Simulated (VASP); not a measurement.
# Pb (Fm-3m) in VASP: single point with PBEsol

Aim: the single point of Pb with PBEsol.

Program: VASP 6.6.1. These are calculated values, not measurements. Logs are shortened: lines on timing, memory, paths and dates and some standing lists are left out, and cuts for length are marked.

**1. The cell of the first run**

The structure is cubic, space group Fm-3m (No. 225). Conventional cell: a = 4.934 Å, b = 4.934 Å, c = 4.934 Å, α = 90.00°, β = 90.00°, γ = 90.00°. Pb (site symmetry m-3m) has 12 Pb at 3.49 Å within 4.6 Å.

**2. Single point, PBEsol**

Input file INCAR:

```
SYSTEM = Pb
ALGO = Normal ; EDIFF = 1E-6
ENCUT = 500 ; GGA = PS
GGA_COMPAT = .False. ; ISIF = 2
ISMEAR = 0 ; LASPH = .True.
LCHARG = .False. ; LREAL = .False.
LWAVE = .False. ; NBANDS = 208
NELM = 120 ; PREC = Accurate
SIGMA = 0.1
```

Input file KPOINTS:

```
k-points
0
Gamma
  3 3 3
  0 0 0
```

Input file POSCAR:

```
Pb
1.0
   -7.4013309120     -7.4013309120      0.0000000000
   -7.4013309120      0.0000000000     -7.4013309120
    0.0000000000     -7.4013309120     -7.4013309120
Pb
27
Direct
    0.6666666667      0.6666666667      0.6666666667
    0.3333333333      0.6666666667      0.6666666667
    0.0000000000      0.6666666667      0.6666666667
    0.6666666667      0.3333333333      0.6666666667
    0.3333333333      0.3333333333      0.6666666667
    0.0000000000      0.3333333333      0.6666666667
    0.6666666667      0.0000000000      0.6666666667
    0.3333333333      0.0000000000      0.6666666667
    0.0000000000      0.0000000000      0.6666666667
    0.6666666667      0.6666666667      0.3333333333
    0.3333333333      0.6666666667      0.3333333333
    0.0000000000      0.6666666667      0.3333333333
    0.6666666667      0.3333333333      0.3333333333
    0.3333333333      0.3333333333      0.3333333333
    0.0000000000      0.3333333333      0.3333333333
    0.6666666667      0.0000000000      0.3333333333
    0.3333333333      0.0000000000      0.3333333333
    0.0000000000      0.0000000000      0.3333333333
    0.6666666667      0.6666666667      0.0000000000
    0.3333333333      0.6666666667      0.0000000000
    0.0000000000      0.6666666667      0.0000000000
    0.6666666667      0.3333333333      0.0000000000
    0.3333333333      0.3333333333      0.0000000000
    0.0000000000      0.3333333333      0.0000000000
    0.6666666667      0.0000000000      0.0000000000
    0.3333333333      0.0000000000      0.0000000000
    0.0000000000      0.0000000000      0.0000000000
```

Potentials or basis: VASP PAW PBE potentials, release 64 (Pb_d).

Run with:

```console
$ cat potpaw_PBE.64/Pb_d/POTCAR > POTCAR
$ mpirun -np 1 vasp_std > vasp.out
```

OUTCAR:

```text
SYSTEM = Pb
   EDIFF = 1E-6
   ENCUT = 500
   GGA = PS
   ISIF = 2
   ISMEAR = 0
   LASPH = .True.
   LREAL = .False.
   NELM = 120
   PREC = Accurate

 ion  position               nearest neighbor table
   1  0.667  0.667  0.667-   3 3.49   7 3.49  19 3.49   8 3.49  12 3.49  16 3.49   6 3.49  20 3.49
                            22 3.49  10 3.49   4 3.49   2 3.49
   2  0.333  0.667  0.667-   3 3.49   8 3.49   9 3.49  20 3.49  21 3.49  17 3.49  23 3.49  11 3.49
                             5 3.49   1 3.49   4 3.49  10 3.49
   3  0.000  0.667  0.667-   1 3.49   2 3.49   7 3.49   9 3.49  19 3.49  21 3.49  18 3.49   5 3.49
                            11 3.49  24 3.49   6 3.49  12 3.49
   4  0.667  0.333  0.667-   6 3.49   7 3.49   9 3.49  22 3.49  25 3.49  23 3.49  15 3.49  13 3.49
                             1 3.49   2 3.49   5 3.49  10 3.49
   5  0.333  0.333  0.667-   6 3.49   8 3.49  23 3.49  24 3.49  26 3.49   3 3.49   7 3.49  13 3.49
                            14 3.49   4 3.49   2 3.49  11 3.49
   6  0.000  0.333  0.667-   4 3.49   5 3.49   8 3.49   9 3.49  22 3.49  24 3.49  27 3.49  14 3.49
                             1 3.49  12 3.49   3 3.49  15 3.49
   7  0.667  0.000  0.667-   1 3.49   3 3.49   4 3.49   9 3.49  19 3.49  25 3.49  18 3.49   5 3.49
                            13 3.49  26 3.49   8 3.49  16 3.49
   8  0.333  0.000  0.667-   2 3.49   5 3.49   6 3.49   9 3.49  20 3.49  26 3.49  27 3.49  14 3.49
                             1 3.49   7 3.49  16 3.49  17 3.49
   9  0.000  0.000  0.667-   2 3.49   3 3.49   4 3.49   6 3.49   7 3.49   8 3.49  21 3.49  25 3.49
[... 43 lines left out ...]
 A1 = (  -7.4013309120,  -7.4013309120,   0.0000000000)
 A2 = (  -7.4013309120,   0.0000000000,  -7.4013309120)
 A3 = (   0.0000000000,  -7.4013309120,  -7.4013309120)

Analysis of symmetry for initial positions (statically):
=====================================================================
 Subroutine PRICEL returns following result:

  LATTYP: Found a face centered cubic cell.
 ALAT       =     4.9342206075

  Lattice vectors:

 A1 = (  -2.4671103038,  -2.4671103038,   0.0000000000)
 A2 = (  -2.4671103038,   0.0000000000,  -2.4671103038)
 A3 = (   0.0000000000,  -2.4671103038,  -2.4671103038)

  27 primitive cells build up your supercell.

 Routine SETGRP: Setting up the symmetry group for a
 face centered cubic supercell.

 Subroutine GETGRP returns: Found 48 space group operations
 (whereof 48 operations were pure point group operations)
 out of a pool of 48 trial point group operations.

The static configuration has the point symmetry O_h .

Analysis of symmetry for dynamics (positions and initial velocities):
=====================================================================
 Subroutine PRICEL returns following result:

  LATTYP: Found a face centered cubic cell.
[... 106 lines left out ...]
   NUPDOWN=      -1.0000    fix difference up-down
   EMIN   =  10.00;   EMAX   =-10.00  energy-range for DOS
   EFERMI =   0.00;   METHOD = LEGACY
   ISMEAR =     0;   SIGMA  =   0.10  broadening in eV -4-tet -1-fermi 0-gaus
   EFERMI_NEDOS =   21; number of points for ismear=-14 and -15
   IALGO  =     38    algorithm
   IMIX   =      4    mixing-type and parameters
     AMIX     =   0.40;   BMIX     =  1.00
     AMIX_MAG =   1.60;   BMIX_MAG =  1.00
  volume/ion in A,a.u.               =      30.03       202.67
  Fermi-wavevector in a.u.,A,eV,Ry     =   1.269362  2.398747 21.922806  1.611281
  Thomas-Fermi vector in A             =   2.402408
   LORBIT       =      0    0 simple, 1 ext, 2 COOP (PROOUT), +10 PAW based schemes
   GGA     = PS    functional components
   LHFCALC =     F    Hartree Fock is set to
   AEXX    =    0.0000 exact exchange contribution
   IVDW    =     0    specifies the selected vdW correction
   LEPSILON=     F    determine dielectric tensor
   LRPA    =     F    only Hartree local field effects (RPA)
 non-spin polarized calculation
 Gauss-broadening in eV      SIGMA  =   0.10
  energy-cutoff  :      500.00
  volume of cell :      810.89
 maximum number of plane-waves:     20615
 NGX is ok and might be reduce to    80

 number of electron     378.0000007 magnetization

 Free energy of the ion-electron system (eV)
  ---------------------------------------------------
  ext. energy  EPLUGINS =         0.00000000
  ---------------------------------------------------
  free energy    TOTEN  =      -108.47290857 eV

  energy without entropy =     -108.42073668  energy(sigma->0) =     -108.44682262

 E-fermi :   7.0479     XC(G=0): -10.3882

 val. band max:        6.8268955844   @ k =   0.3333   0.0000   0.0000
 cond. band min:       7.0557978356   @ k =   0.3333   0.3333   0.0000
 fundamental gap:      0.2289022512
 Fermi energy:         7.0478687170

 k-point     1 :       0.0000    0.0000    0.0000
  band No.  band energies     occupation
      1      -9.9174      2.00000
      2      -9.9174      2.00000
      3      -9.9174      2.00000
      4      -9.9174      2.00000
      5      -9.9174      2.00000
      6      -9.9174      2.00000
[... 805 lines left out ...]
    200       8.5810      0.00000
    201       9.1604      0.00000
 [bands above 201 left out]

------------------------ aborting loop because EDIFF is reached ----------------------------------------

  FORCE on cell =-STRESS in cart. coord.  units (eV):
  Direction    XX          YY          ZZ          XY          YZ          ZX
  --------------------------------------------------------------------------------------
  -------------------------------------------------------------------------------------
  Total       -1.2181136     -1.2181136     -1.2181136     -0.0000000     -0.0000000      0.0000000
  in kB       -2.4067940     -2.4067940     -2.4067940     -0.0000000     -0.0000000      0.0000000
  external PRESSURE =      -2.4067940 kB  Pullay stress =       0.0000000 kB

 VOLUME and BASIS-vectors are now :
 -----------------------------------------------------------------------------
  energy-cutoff  :      500.00
  volume of cell :      810.89
      direct lattice vectors                 reciprocal lattice vectors
    -7.401330912 -7.401330912  0.000000000    -0.067555418 -0.067555418  0.067555418
    -7.401330912  0.000000000 -7.401330912    -0.067555418  0.067555418 -0.067555418
     0.000000000 -7.401330912 -7.401330912     0.067555418 -0.067555418 -0.067555418

 POSITION                                       TOTAL-FORCE (eV/Angst)
 -----------------------------------------------------------------------------------
     -9.86844     -9.86844     -9.86844         0.000000      0.000000      0.000000
     -7.40133     -7.40133     -9.86844        -0.000000      0.000000      0.000000
     -4.93422     -4.93422     -9.86844         0.000000      0.000000      0.000000
     -7.40133     -9.86844     -7.40133         0.000000      0.000000      0.000000
     -4.93422     -7.40133     -7.40133        -0.000000     -0.000000     -0.000000
     -2.46711     -4.93422     -7.40133        -0.000000      0.000000     -0.000000
[... 19 lines left out ...]
     -2.46711     -2.46711      0.00000         0.000000     -0.000000      0.000000
      0.00000      0.00000      0.00000        -0.000000     -0.000000     -0.000000
 -----------------------------------------------------------------------------------
    total drift:                                0.000000      0.000000      0.000000

  FREE ENERGIE OF THE ION-ELECTRON SYSTEM (eV)
  ---------------------------------------------------
  free  energy   TOTEN  =      -108.4729085665 eV

  energy  without entropy=     -108.4207366791  energy(sigma->0) =     -108.44682262
```

OSZICAR:

```text
N       E                     dE             d eps       ncg     rms          rms(c)
DAV:   1     0.554895677879E+04    0.55490E+04   -0.17203E+05  1664   0.220E+03
DAV:   2     0.766185434170E+03   -0.47828E+04   -0.47479E+04  1664   0.655E+02
DAV:   3    -0.303244963773E+02   -0.79651E+03   -0.77409E+03  1752   0.299E+02
DAV:   4    -0.105721652577E+03   -0.75397E+02   -0.72691E+02  1936   0.889E+01
DAV:   5    -0.108834065995E+03   -0.31124E+01   -0.30534E+01  2168   0.158E+01    0.316E+00
DAV:   6    -0.108564464884E+03    0.26960E+00   -0.18919E+00  2232   0.490E+00    0.140E+00
DAV:   7    -0.108480418160E+03    0.84047E-01   -0.23618E-01  1928   0.208E+00    0.513E-01
DAV:   8    -0.108472837618E+03    0.75805E-02   -0.14366E-02  1872   0.418E-01    0.789E-02
DAV:   9    -0.108472921478E+03   -0.83860E-04   -0.13423E-03  2104   0.171E-01    0.179E-02
DAV:  10    -0.108472915824E+03    0.56531E-05   -0.97892E-05  2320   0.352E-02    0.765E-03
DAV:  11    -0.108472908416E+03    0.74086E-05   -0.95717E-06  1872   0.128E-02    0.603E-04
DAV:  12    -0.108472908566E+03   -0.15061E-06   -0.22718E-07   984   0.185E-03
   1 F= -.10847291E+03 E0= -.10844682E+03  d E =-.521719E-01
```

stdout:

```text
POSCAR found type information on POSCAR Pb
 POSCAR found :  1 types and      27 ions
 scaLAPACK will be used
 -----------------------------------------------------------------------------
|                                                                             |
|                                                                             |
|     You have a (more or less) 'large supercell' and for larger cells it     |
|     might be more efficient to use real-space projection operators.         |
|     Therefore, try LREAL= Auto in the INCAR file.                           |
|     Mind: For very accurate calculation, you might also keep the            |
|     reciprocal projection scheme (i.e. LREAL=.FALSE.).                      |
|                                                                             |
 -----------------------------------------------------------------------------

 -----------------------------------------------------------------------------
|                                                                             |
|                                                                             |
|     You enforced a specific xc type in the INCAR file but a different       |
|     I HOPE YOU KNOW WHAT YOU ARE DOING!                                     |
|                                                                             |
 -----------------------------------------------------------------------------

 LDA part: xc-table for (Slater+PW92), standard interpolation
 POSCAR, INCAR and KPOINTS ok, starting setup
 FFT: planning ... GRIDC
 FFT: planning ... GRID_SOFT
 FFT: planning ... GRID
 WAVECAR not read
 entering main loop
```

Run time: 21 min. Hardware: 1 thread of Oxide Virtual Turin-like, shared host; peak memory 1.1 GiB.

Results:

```yaml
Free_energy: -108.4729 eV
Pressure: -0.2 GPa
Band_gap_on_the_k_mesh: zero (bands 189 and 190 overlap by 2.00 eV)
```

Caveat: the PAW data sets were made with another functional, which shifts forces and pressure a little; spin-orbit coupling is left out, which moves the levels of the heavy elements.

The gap in the log of VASP goes by the Fermi energy; the results here count the filled bands.